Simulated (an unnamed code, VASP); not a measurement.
**Two plane-wave programs on Al2O3**

```
Al O
1.0
     2.88432    0.00000    0.00000
    -1.44216    2.49790    0.00000
     0.00000    0.00000    9.33675
Al O
2 3
Direct
  0.00000 0.00000 0.85001
  0.00000 0.00000 0.14999
  0.33333 0.66667 0.77768
  0.66667 0.33333 0.00000
  0.33333 0.66667 0.22232
```

Alike in both runs: task relaxation of cell and atoms; functional PBEsol; dispersion D3(BJ); k mesh 11 × 11 × 3; occupations fermi-dirac, width 0.05 eV; no spin polarisation.

|  | VASP | unnamed code |
| --- | --- | --- |
| version | VASP 6.6.1 | unnamed code |
| potentials or method | VASP PAW PBE potentials, release 64 (Al, O) | unnamed-code PAW |
| plane-wave cutoff (eV) | 600 | 420 |
| valence electrons in the cell | 24 | 24 |

The unnamed code gave:

* gap on the k mesh at the Fermi level, each at its own relaxed structure (eV): 4.62
* relaxed volume (Å³/atom): 10.11
* relaxed cell length with the largest relative difference (Å): 7.192

**Question.** Estimate VASP's values.

**Answer.** gap on the k mesh at the Fermi level, each at its own relaxed structure (eV): 4.58; relaxed volume (Å³/atom): 10.08; relaxed cell length with the largest relative difference (Å): 7.163.

VASP's potentials were made for PBE, not for PBEsol.

Noted on VASP's run: the volume moved by over 15 %. Noted on the unnamed code's run: the volume moved by over 15 %; odd divisions of the mesh miss points on the zone boundary, where band edges often lie, so the gap on the mesh can be too wide; the plane-wave basis is chosen anew once the cell has moved, so the energies of steps on either side of that aren't comparable.

Cost of the runs:

|  | VASP | unnamed code |
| --- | --- | --- |
| wall time | not given | 47 s |
| run on | 1 core | 2 threads |
| processor | AMD EPYC 9R45 (Zen 5) | Arm Neoverse V2 |
| launch command | `mpirun -np 1 vasp_std > vasp.out` | `dft run input.yaml --threads 2 --pin off --max-ram 5632MiB --backend cpu --events-out ev --progress --plain --runs-dir out` |

Each time is that of a single run on a shared host, so it is rough. The unnamed code's time covers its whole relaxation, of 18 steps. The unnamed code was a development build. These times show the scale of the cost.
